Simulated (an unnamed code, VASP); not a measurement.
**One calculation of AlN, two programs**

```xyz
72
Lattice="9.3360 0.0000 0.0000 0.0000 9.9640 0.0000 0.0000 0.0000 21.7885" Properties=species:S:1:pos:R:3 pbc="T T T"
Al    1.5560    0.0000    2.5000
Al    0.0000    2.4910    3.3984
Al   -0.0001    0.0475    5.2154
Al    1.5560    2.5467    6.0613
Al    1.5561    0.0156    7.9641
Al    0.0000    2.6622    8.5316
Al    1.5560    4.9820    2.5000
Al    0.0000    7.4730    3.3984
Al    0.0000    5.0294    5.2154
Al    1.5560    7.5286    6.0614
Al    1.5558    4.9977    7.9643
Al   -0.0001    7.6449    8.5319
Al    4.6680    0.0000    2.5000
Al    3.1120    2.4910    3.3984
Al    3.1119    0.0475    5.2154
Al    4.6680    2.5466    6.0613
Al    4.6680    0.0156    7.9642
Al    3.1119    2.6627    8.5315
Al    4.6680    4.9820    2.5000
Al    3.1120    7.4730    3.3984
Al    3.1120    5.0295    5.2154
Al    4.6680    7.5288    6.0613
Al    4.6679    4.9977    7.9642
Al    3.1120    7.6446    8.5317
Al    7.7800    0.0000    2.5000
Al    6.2240    2.4910    3.3984
Al    6.2240    0.0474    5.2154
Al    7.7800    2.5468    6.0613
Al    7.7799    0.0157    7.9642
Al    6.2240    2.6627    8.5316
Al    7.7800    4.9820    2.5000
Al    6.2240    7.4730    3.3984
Al    6.2239    5.0295    5.2154
Al    7.7800    7.5286    6.0613
Al    7.7801    4.9977    7.9643
Al    6.2239    7.6445    8.5318
N     1.5560    1.8782    2.5000
N     0.0000    4.3692    3.3984
N     0.0000    1.9401    5.2333
N     1.5560    4.4389    6.0757
N     1.5561    1.9165    7.9081
N    -0.0001    4.4198    8.7381
N     1.5560    6.8602    2.5000
N     0.0000    9.3512    3.3984
N     0.0000    6.9221    5.2333
N     1.5559    9.4208    6.0756
N     1.5559    6.8986    7.9084
N     0.0000    9.4026    8.7381
N     4.6680    1.8782    2.5000
N     3.1120    4.3692    3.3984
N     3.1120    1.9401    5.2333
N     4.6680    4.4388    6.0756
N     4.6680    1.9166    7.9082
N     3.1119    4.4203    8.7381
N     4.6680    6.8602    2.5000
N     3.1120    9.3512    3.3984
N     3.1120    6.9221    5.2333
N     4.6680    9.4209    6.0756
N     4.6679    6.8986    7.9082
N     3.1120    9.4022    8.7381
N     7.7800    1.8782    2.5000
N     6.2240    4.3692    3.3984
N     6.2240    1.9401    5.2333
N     7.7800    4.4389    6.0757
N     7.7799    1.9166    7.9081
N     6.2240    4.4203    8.7380
N     7.7800    6.8602    2.5000
N     6.2240    9.3512    3.3984
N     6.2240    6.9221    5.2333
N     7.7799    9.4207    6.0756
N     7.7800    6.8987    7.9083
N     6.2239    9.4021    8.7381
```

Alike in both runs: task single point; functional PBE; dispersion D3(BJ); k mesh 1 × 1 × 1; occupations gaussian, width 0.03 eV; no spin polarisation.

```csv
,VASP,unnamed code
version,VASP 6.6.1,unnamed code
potentials or method,"VASP PAW PBE potentials, release 64 (Al, N)","scalar-relativistic, plane waves, PAW"
plane-wave cutoff (eV),520,420
valence electrons in the cell,288,288
```

|  | VASP | unnamed code | unnamed code less VASP |
| --- | --- | --- | --- |
| gap on the k mesh at the Fermi level (eV) | 1.52 | 1.52 | +0.004 |
| rms of the force components (eV/Å) | 0.589 | 0.590 | +0.0004 |

The unnamed code's warnings: near symmetry operation missed by atoms, structure snapped to symmetry.

How long it took:

- unnamed code: 11 s of wall time on 1 NVIDIA H100 GPU, with 4 threads of an AMD EPYC 7R13 (Zen 3).

Each run was timed once on a host shared with other jobs, which can slow it. A run may also have computed things that aren't shown. The unnamed code was a development build. These times show the scale of the cost.
